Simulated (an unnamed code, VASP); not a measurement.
One calculation of Cu, two programs

```
Cu
1.0
     3.61500    0.00000    0.00000
     0.00000    1.80750   -1.80750
     0.00000    8.64421    8.64421
Cu
8
Direct
  0.00000 0.00000 0.78412
  0.50000 0.50000 0.05227
  0.00000 0.00000 0.15682
  0.50000 0.50000 0.26137
  0.00000 0.00000 0.36592
  0.50000 0.50000 0.47047
  0.00000 0.00000 0.57502
  0.50000 0.50000 0.67957
```

Alike in both runs: task single point; functional PBE; k mesh 13 × 18 × 5; occupations gaussian, width 0.15 eV; no spin polarisation.

|  | VASP | unnamed code |
| --- | --- | --- |
| version | VASP 6.6.1 | unnamed code |
| potentials or method | VASP PAW PBE potentials, release 64 (Cu) | scalar-relativistic, plane waves, PAW |
| plane-wave cutoff (eV) | 520 | 420 |
| valence electrons in the cell | 88 | 152 |

|  | VASP | unnamed code | unnamed code less VASP |
| --- | --- | --- | --- |
| gap on the k mesh at the Fermi level (eV) | none | none | - |
| pressure (GPa) | -1.8 | -2.2 | -0.43 |
| traceless stress, the component that is largest in VASP (GPa) | -0.72 | -0.67 | +0.053 |
| rms of the force components (eV/Å) | 0.104 | 0.102 | -0.0017 |

Atom by atom the forces differ by 0.007 eV/Å (rms over components). A gap of «none» marks a metal or a gap that the smearing closes. With one functional, cell and mesh, what is left measures potentials, basis and numerics. VASP's potentials hold 88 valence electrons a cell and the unnamed code's 152, so a difference there can come from the potentials and not from the codes.

Time and hardware:

- unnamed code: 158 s of wall time on 2 threads of an Intel Xeon at 2.5 GHz (Skylake/Cascade Lake), started by `dft run input.yaml --threads 2 --pin off --max-ram 5120MiB --backend cpu --events-out ev --progress --plain --runs-dir out`.

Each run was timed once on a host shared with other jobs, which can slow it. A run may also have computed things that aren't shown. The unnamed code was a development build. These times show the scale of the cost.
